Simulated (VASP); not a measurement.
# Cd3SnS4 (P6/mmm) in VASP: notebook

Runs on Cd3SnS4. Level: PBE. Tasks: single point.

Everything below comes from runs of VASP 6.6.1. Logs are shortened: lines on timing, memory, paths and dates and some standing lists are left out, and cuts for length are marked.

## (1) The cell of the first run

The structure is hexagonal, space group P6/mmm (No. 191). The conventional cell has a = 5.804 Å, b = 5.804 Å, c = 7.254 Å, α = 90.00°, β = 90.00°, γ = 120.00°. Cd (site symmetry mmm) has 2 Sn at 2.90 Å and 4 Cd at 2.90 Å and 8 S at 3.86 to 4.00 Å within 4.0 Å. Sn (site symmetry 6/mmm) has 2 S at 2.55 Å and 6 Cd at 2.90 Å within 3.4 Å. S (site symmetry -6m2) has 9 S at 3.35 to 3.52 Å and 6 Cd at 4.00 Å within 4.4 Å. S (site symmetry 6mm) has 1 S at 2.16 Å and 1 Sn at 2.55 Å within 2.9 Å.

The cell was generated, and may not be a known phase.

## (2) Single point, PBE

The input, INCAR:

```
SYSTEM = Cd3SnS4
  PREC = Accurate
  ENCUT = 500
  EDIFF = 1E-6
  ISMEAR = 0
  SIGMA = 0.15
  LREAL = .False.
  LASPH = .True.
  NELM = 120
  ALGO = Normal
  ISIF = 2
  LWAVE = .False.
  LCHARG = .False.
  GGA = PE
  NBANDS = 47
  GGA_COMPAT = .False.
```

The input, KPOINTS:

```
Automatic mesh
0
Gamma
  3 3 2
  0 0 0
```

The input, POSCAR:

```
Cd3SnS4
1.0
    5.8036739862      0.0000000028      0.0000000000
   -2.9018369955      5.0261291060      0.0000000000
    0.0000000000      0.0000000000      7.2541651239
Cd Sn S
3 1 4
Direct
    0.5000000000      0.0000000000      0.5000000000
    0.0000000000      0.5000000000      0.5000000000
    0.5000000000      0.5000000000      0.5000000000
    0.0000000000      0.0000000000      0.5000000000
    0.3333333333      0.6666666667      0.0000000000
    0.6666666667      0.3333333333      0.0000000000
    0.0000000000      0.0000000000      0.1485508558
    0.0000000000      0.0000000000      0.8514491442
```

Potentials or basis: VASP PAW PBE potentials, release 64 (Cd, Sn_d, S).

Launch:

```bash
$ cat potpaw_PBE.64/Cd/POTCAR potpaw_PBE.64/Sn_d/POTCAR potpaw_PBE.64/S/POTCAR > POTCAR
$ mpirun -np 1 vasp_std > vasp.out
```

OUTCAR:

```text
SYSTEM = Cd3SnS4
   PREC = Accurate
   ENCUT = 500
   EDIFF = 1E-6
   ISMEAR = 0
   LREAL = .False.
   LASPH = .True.
   NELM = 120
   ISIF = 2
   GGA = PE

 ion  position               nearest neighbor table
   1  0.500  0.000  0.500-   4 2.90   4 2.90   3 2.90   3 2.90   2 2.90   2 2.90
   2  0.000  0.500  0.500-   3 2.90   3 2.90   4 2.90   4 2.90   1 2.90   1 2.90
   3  0.500  0.500  0.500-   2 2.90   2 2.90   1 2.90   1 2.90   4 2.90   4 2.90
   4  0.000  0.000  0.500-   7 2.55   8 2.55   1 2.90   1 2.90   2 2.90   2 2.90   3 2.90   3 2.90

   5  0.333  0.667  0.000-
   6  0.667  0.333  0.000-
   7  0.000  0.000  0.149-   8 2.16   4 2.55
   8  0.000  0.000  0.851-   7 2.16   4 2.55

  LATTYP: Found a hexagonal cell.
 ALAT       =     5.8036739862
 C/A-ratio  =     1.2499263641

  Lattice vectors:

 A1 = (   5.8036739862,   0.0000000028,   0.0000000000)
 A2 = (  -2.9018369955,   5.0261291060,   0.0000000000)
 A3 = (   0.0000000000,   0.0000000000,   7.2541651239)

Analysis of symmetry for initial positions (statically):
=====================================================================
 Subroutine PRICEL returns:
 Original cell was already a primitive cell.

 Routine SETGRP: Setting up the symmetry group for a
 hexagonal supercell.

 Subroutine GETGRP returns: Found 24 space group operations
 (whereof 24 operations were pure point group operations)
 out of a pool of 24 trial point group operations.

The static configuration has the point symmetry D_6h.

Analysis of symmetry for dynamics (positions and initial velocities):
=====================================================================
 Subroutine PRICEL returns:
 Original cell was already a primitive cell.

 Routine SETGRP: Setting up the symmetry group for a
 hexagonal supercell.

 Subroutine GETGRP returns: Found 24 space group operations
 (whereof 24 operations were pure point group operations)
 out of a pool of 24 trial point group operations.

The dynamic configuration has the point symmetry D_6h.

 Subroutine INISYM returns: Found 24 space group operations
 (whereof 24 operations are pure point group operations),
 and found     1 'primitive' translations

[... 82 lines left out ...]
   LNONCOLLINEAR =      F non collinear calculations
   LSORBIT =      F    spin-orbit coupling
   LASPH  =      T    aspherical Exc in radial PAW
   ENCUT  =  500.0 eV  36.75 Ry    6.06 a.u.  10.58 10.58 13.23*2*pi/ulx,y,z
   NELM   =    120;   NELMIN=  2; NELMDL= -5     # of ELM steps
   EDIFF  = 0.1E-05   stopping-criterion for ELM
   LREAL  =      F    real-space projection
[... 7 lines left out ...]
   TEBEG  =    0.0;   TEEND  =   0.0 temperature during run
   PSTRESS=    0.0 pullay stress
   NELECT =      74.0000    total number of electrons
   NUPDOWN=      -1.0000    fix difference up-down
   EMIN   =  10.00;   EMAX   =-10.00  energy-range for DOS
   EFERMI =   0.00;   METHOD = LEGACY
   ISMEAR =     0;   SIGMA  =   0.15  broadening in eV -4-tet -1-fermi 0-gaus
   EFERMI_NEDOS =   21; number of points for ismear=-14 and -15
   IALGO  =     38    algorithm
   IMIX   =      4    mixing-type and parameters
     AMIX     =   0.40;   BMIX     =  1.00
     AMIX_MAG =   1.60;   BMIX_MAG =  1.00
  volume/ion in A,a.u.               =      26.45       178.50
  Fermi-wavevector in a.u.,A,eV,Ry     =   1.153393  2.179597 18.100045  1.330316
  Thomas-Fermi vector in A             =   2.290037
   LORBIT       =      0    0 simple, 1 ext, 2 COOP (PROOUT), +10 PAW based schemes
   GGA     = PE    functional components
   LHFCALC =     F    Hartree Fock is set to
   AEXX    =    0.0000 exact exchange contribution
   IVDW    =     0    specifies the selected vdW correction
   LEPSILON=     F    determine dielectric tensor
   LRPA    =     F    only Hartree local field effects (RPA)
 non-spin polarized calculation
 Gauss-broadening in eV      SIGMA  =   0.15
  energy-cutoff  :      500.00
  volume of cell :      211.60
 maximum number of plane-waves:      5390
 NGX is ok and might be reduce to    42

 number of electron      73.9999984 magnetization

 Free energy of the ion-electron system (eV)
  ---------------------------------------------------
  ext. energy  EPLUGINS =         0.00000000
  ---------------------------------------------------
  free energy    TOTEN  =       -16.64777146 eV

  energy without entropy =      -16.52700394  energy(sigma->0) =      -16.58738770

 E-fermi :   2.2666     XC(G=0):  -9.2210

 val. band max:        2.2206919671   @ k =   0.3333   0.3333   0.5000
 cond. band min:       2.3461160085   @ k =   0.3333   0.3333   0.0000
 fundamental gap:      0.1254240414
 Fermi energy:         2.2665582816

 k-point     1 :       0.0000    0.0000    0.0000
  band No.  band energies     occupation
      1     -19.1566      2.00000
      2     -19.1566      2.00000
      3     -19.0797      2.00000
      4     -19.0060      2.00000
      5     -19.0060      2.00000
      6     -11.5647      2.00000
[... 289 lines left out ...]
     46       8.8777      0.00000
     47       9.1207      0.00000

------------------------ aborting loop because EDIFF is reached ----------------------------------------

  FORCE on cell =-STRESS in cart. coord.  units (eV):
  Direction    XX          YY          ZZ          XY          YZ          ZX
  --------------------------------------------------------------------------------------
  -------------------------------------------------------------------------------------
  Total        0.3967227      0.3967227     -0.0068356      0.0000000      0.0000000      0.0000000
  in kB        3.0038173      3.0038173     -0.0517565      0.0000000      0.0000000      0.0000000
  external PRESSURE =       1.9852927 kB  Pullay stress =       0.0000000 kB

 VOLUME and BASIS-vectors are now :
 -----------------------------------------------------------------------------
  energy-cutoff  :      500.00
  volume of cell :      211.60
      direct lattice vectors                 reciprocal lattice vectors
     5.803673986  0.000000003  0.000000000     0.172304647  0.099480135  0.000000000
    -2.901836996  5.026129106  0.000000000    -0.000000000  0.198960269  0.000000000
     0.000000000  0.000000000  7.254165124     0.000000000  0.000000000  0.137851839

 POSITION                                       TOTAL-FORCE (eV/Angst)
 -----------------------------------------------------------------------------------
      2.90184      0.00000      3.62708        -0.000000     -0.000000      0.000000
     -1.45092      2.51306      3.62708        -0.000000     -0.000000      0.000000
      1.45092      2.51306      3.62708        -0.000000     -0.000000      0.000000
      0.00000      0.00000      3.62708        -0.000000     -0.000000      0.000000
     -0.00000      3.35075      0.00000        -0.000000     -0.000000      0.000000
      2.90184      1.67538      0.00000         0.000000      0.000000      0.000000
      0.00000      0.00000      1.07761         0.000000     -0.000000     -0.033962
      0.00000      0.00000      6.17655         0.000000      0.000000      0.033962
 -----------------------------------------------------------------------------------
    total drift:                               -0.000000     -0.000000     -0.000000

  FREE ENERGIE OF THE ION-ELECTRON SYSTEM (eV)
  ---------------------------------------------------
  free  energy   TOTEN  =       -16.6477714609 eV

  energy  without entropy=      -16.5270039385  energy(sigma->0) =      -16.58738770
```

OSZICAR:

```text
N       E                     dE             d eps       ncg     rms          rms(c)
DAV:   1     0.663069714525E+03    0.66307E+03   -0.33635E+04   593   0.159E+03
DAV:   2     0.581655321345E+02   -0.60490E+03   -0.58338E+03   595   0.461E+02
DAV:   3    -0.152044348860E+02   -0.73370E+02   -0.70959E+02   659   0.138E+02
DAV:   4    -0.190519347819E+02   -0.38475E+01   -0.38056E+01   648   0.313E+01
DAV:   5    -0.191582043365E+02   -0.10627E+00   -0.10622E+00   730   0.550E+00    0.137E+01
DAV:   6    -0.167430091958E+02    0.24152E+01   -0.13017E+01   669   0.137E+01    0.109E+01
DAV:   7    -0.167015563566E+02    0.41453E-01   -0.70881E-01   627   0.358E+00    0.564E+00
DAV:   8    -0.168328594959E+02   -0.13130E+00   -0.20318E+00   666   0.238E+00    0.342E+00
DAV:   9    -0.166523041617E+02    0.18056E+00   -0.16596E+00   635   0.169E+00    0.991E-01
DAV:  10    -0.166479883404E+02    0.43158E-02   -0.35550E-02   643   0.682E-01    0.384E-01
DAV:  11    -0.166473653317E+02    0.62301E-03   -0.37094E-03   697   0.210E-01    0.172E-01
DAV:  12    -0.166477564843E+02   -0.39115E-03   -0.59536E-04   615   0.106E-01    0.582E-02
DAV:  13    -0.166477709225E+02   -0.14438E-04   -0.70234E-05   642   0.400E-02    0.245E-02
DAV:  14    -0.166477715989E+02   -0.67636E-06   -0.22348E-05   604   0.182E-02    0.106E-02
DAV:  15    -0.166477714609E+02    0.13795E-06   -0.29932E-06   499   0.625E-03
   1 F= -.16647771E+02 E0= -.16587388E+02  d E =-.120768E+00
```

Run time: 2.1 min. Hardware: 1 thread of Intel Xeon 8481C, shared host; peak memory 0.31 GiB.

What came out:

```
Free energy            : -16.6478 eV
Pressure               : 0.2 GPa
Largest force          : 0.034 eV/Å
Band gap on the k mesh : zero (bands 37 and 38 overlap by 0.91 eV)
```

Forces in eV/Å, atoms in the order of the input:
```
Cd   0.000  0.000  0.000
Cd   0.000  0.000  0.000
Cd   0.000  0.000  0.000
Sn   0.000  0.000  0.000
S    0.000  0.000  0.000
S    0.000  0.000  0.000
S    0.000  0.000 -0.034
S    0.000  0.000  0.034
```

Caveat: the k points lie up to 0.43 Å⁻¹ apart, too coarse for converged energies and pressures of a metal; spin-orbit coupling is left out, which moves the levels of the heavy elements.

## (3) Single point, PBE

This run uses another cell than the first one, of 21.21 Å³/atom.

The input, INCAR:

```
PREC = Accurate ; ENCUT = 500
EDIFF = 1E-6 ; ISMEAR = 0
SIGMA = 0.15 ; LREAL = F
LASPH = T ; NELM = 120
ALGO = Normal ; ISIF = 2
LWAVE = F ; LCHARG = F
GGA = PE ; NBANDS = 47
GGA_COMPAT = F
```

The input, KPOINTS:

```
regular mesh
0
Gamma
  3 3 2
```

The input, POSCAR:

```
Cd3SnS4
1.0
    6.1178173709      0.0000000000      0.0000000000
   -3.0589086854      5.2981852589      0.0000000000
    0.0000000000      0.0000000000      5.2347859252
Cd Sn S
3 1 4
Direct
    0.5000000000      0.0000000000      0.0000000000
    0.0000000000      0.5000000000      0.0000000000
    0.5000000000      0.5000000000      0.0000000000
    0.0000000000      0.0000000000      0.5000000000
    0.0000000000      0.0000000000      0.0000000000
    0.5000000000      0.0000000000      0.5000000000
    0.0000000000      0.5000000000      0.5000000000
    0.5000000000      0.5000000000      0.5000000000
```

Potentials or basis: VASP PAW PBE potentials, release 64 (Cd, Sn_d, S).

Launch:

```bash
$ cat potpaw_PBE.64/Cd/POTCAR potpaw_PBE.64/Sn_d/POTCAR potpaw_PBE.64/S/POTCAR > POTCAR
$ mpirun -np 1 vasp_std > vasp.out
```

Run time: 50 s. Hardware: 1 thread of Intel Xeon 8481C, shared host; peak memory 0.3 GiB.

The run converged. Its results:

| Item | Value |
| --- | --- |
| Free energy | -22.6052 eV |
| Pressure | 0.7 GPa |
| Band gap on the k mesh | zero (bands 37 and 38 overlap by 1.79 eV) |

Levels at points of the mesh, in eV from the Fermi level:
```
           k point  band 32  band 33  band 34  band 35  band 36  band 37  band 38  band 39  band 40  band 41
(0.00, 0.00, 0.00)    -3.26    -3.26    -3.04    -3.04    -0.70     0.21     0.33     0.33     0.49     0.49
(0.00, 0.00, 0.50)    -3.47    -3.47    -1.12    -0.55    -0.40     0.42     0.42     0.63     2.59     3.35
```

Caveat: the k points lie up to 0.60 Å⁻¹ apart, too coarse for converged energies and pressures of a metal; spin-orbit coupling is left out, which moves the levels of the heavy elements.

The gap in the log of VASP goes by the Fermi energy; the results here count the filled bands.